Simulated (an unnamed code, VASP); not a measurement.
## NaBe2 in VASP and in the unnamed code

The input INCAR:

```
SYSTEM = NaBe2
  PREC = Accurate
  ENCUT = 600
  EDIFF = 1E-6
  ISMEAR = 0
  SIGMA = 0.1
  LREAL = .FALSE.
  LASPH = .TRUE.
  NELM = 80
  ALGO = Fast
  ISIF = 3
  LWAVE = .FALSE.
  LCHARG = .FALSE.
  GGA = PE
  IBRION = 2
  NSW = 100
  EDIFFG = -0.01
```

Contents of KPOINTS:

```
Automatic mesh
0
G
  10 10 10
  0 0 0
```

POSCAR

```
NaBe2
1.0
    5.1469169270     -2.2159271410      0.0000000000
    5.1469169270      2.2159271410      0.0000000000
    0.0000000000      0.0000000000      3.7950753659
Na Be
2 4
Direct
    0.7464084641      0.2535915359      0.7500000000
    0.2535915359      0.7464084641      0.2500000000
    0.8837051203      0.6331331446      0.7500000000
    0.1162948797      0.3668668554      0.2500000000
    0.6331331446      0.8837051203      0.2500000000
    0.3668668554      0.1162948797      0.7500000000
```

Input for the unnamed code:

```yaml
crystal:
  lattice:
    - [5.146916927, -2.215927141, 0.0]
    - [5.146916927, 2.215927141, 0.0]
    - [0.0, 0.0, 3.7950753659]
  atoms:
    - { symbol: Na, position: [0.7464084641, 0.2535915359, 0.75] }
    - { symbol: Na, position: [0.2535915359, 0.7464084641, 0.25] }
    - { symbol: Be, position: [0.8837051203, 0.6331331446, 0.75] }
    - { symbol: Be, position: [0.1162948797, 0.3668668554, 0.25] }
    - { symbol: Be, position: [0.6331331446, 0.8837051203, 0.25] }
    - { symbol: Be, position: [0.3668668554, 0.1162948797, 0.75] }
basis:
  ecutwfc: 420
kpoints:
  mp_grid: { grid: [10, 10, 10] }
hamiltonian:
  xc: pbe
scf:
  occupations: { method: gaussian, width: 0.1 }
output:
  forces: true
  stress: true
  eigenvalues: true
relax:
  adjacent_minimum: "off"
  f_tol: 0.01
  max_steps: 80
  cell: { stress_tol: 0.05 }
```

Change from the starting cell: the structure that the rattled rutile type (P4_2/mnm, No. 136) fell into.

Alike in both runs: task relaxation of cell and atoms; functional PBE; k mesh 10 × 10 × 10; occupations gaussian, width 0.1 eV; no spin polarisation.

|  | VASP | unnamed code |
| --- | --- | --- |
| version | VASP 6.6.1 | unnamed code |
| potentials or method | VASP PAW PBE potentials, release 64 (Na_pv, Be) | scalar-relativistic, plane waves, PAW |
| plane-wave cutoff (eV) | 600 | 420 |
| valence electrons in the cell | 22 | 26 |

The unnamed code gave:

| Item | Value |
| --- | --- |
| gap on the k mesh at the Fermi level, each at its own relaxed structure (eV) | none |
| relaxed volume (Å³/atom) | 14.41 |
| relaxed length of the cell vector where the two differ most in proportion (Å) | 3.804 |

Q: What did VASP give for the same quantities?

A: gap on the k mesh at the Fermi level, each at its own relaxed structure (eV): none; relaxed volume (Å³/atom): 14.44; relaxed length of the cell vector where the two differ most in proportion (Å): 3.806.

A gap of «none» marks a metal or a gap that the smearing closes. VASP's potentials hold 22 valence electrons a cell and the unnamed code's 26, so a difference there can come from the potentials and not from the codes.

Cost of the runs:

- unnamed code: 51 s of wall time on 1 thread of an Arm Neoverse V2, started by `dft run input.yaml --threads 1 --pin off --max-ram 2560MiB --backend cpu --events-out ev --progress --plain --runs-dir out`.

Each run was timed once on a host shared with other jobs, which can slow it. The unnamed code's time covers its whole relaxation, of 4 steps. The unnamed code was a development build.
